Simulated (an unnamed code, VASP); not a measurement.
One calculation of TaTl, two programs

```
CELL_PARAMETERS angstrom
5.78526 0.00000 0.00000
-2.89263 5.01018 0.00000
0.00000 0.00000 5.06468
ATOMIC_POSITIONS crystal
Ta 0.50000 0.00000 0.00000
Ta 0.50000 0.50000 0.00000
Ta 0.00000 0.50000 0.00000
Tl 0.00000 0.00000 0.00000
Tl 0.33333 0.66667 0.50000
Tl 0.66667 0.33333 0.50000
```

Alike in both runs: functional PBE; k mesh 6 × 6 × 8; occupations gaussian, width 0.1 eV; no spin polarisation.

The unnamed code relaxed the structure, and its values are those at the end. VASP's run is a single point on that final structure, the one shown.

|  | VASP | unnamed code |
| --- | --- | --- |
| version | VASP 6.6.1 | unnamed code |
| potentials or method | VASP PAW PBE potentials, release 64 (Ta_pv, Tl_d) | scalar-relativistic, plane waves, PAW |
| plane-wave cutoff (eV) | 520 | 420 |
| valence electrons in the cell | 72 | 78 |

```tsv
	VASP	unnamed code	unnamed code less VASP
gap on the k mesh at the Fermi level (eV)	none	none	-
pressure (GPa)	-0.1	0.0	+0.04
```

A gap of «none» marks a metal or a gap that the smearing closes. VASP's potentials hold 72 valence electrons a cell and the unnamed code's 78, so a difference there can come from the potentials and not from the codes.

Neither program's run includes spin-orbit coupling.

How long it took:

- unnamed code: 77 s of wall time on 1 thread of an Intel Xeon Platinum 8259CL (Skylake/Cascade Lake), started by `dft run input.yaml --threads 1 --pin off --max-ram 2560MiB --backend cpu --events-out ev --progress --plain --runs-dir out`.

Each run was timed once on a host shared with other jobs, which can slow it. The unnamed code's time covers its whole relaxation, of 4 steps. The unnamed code was a development build.
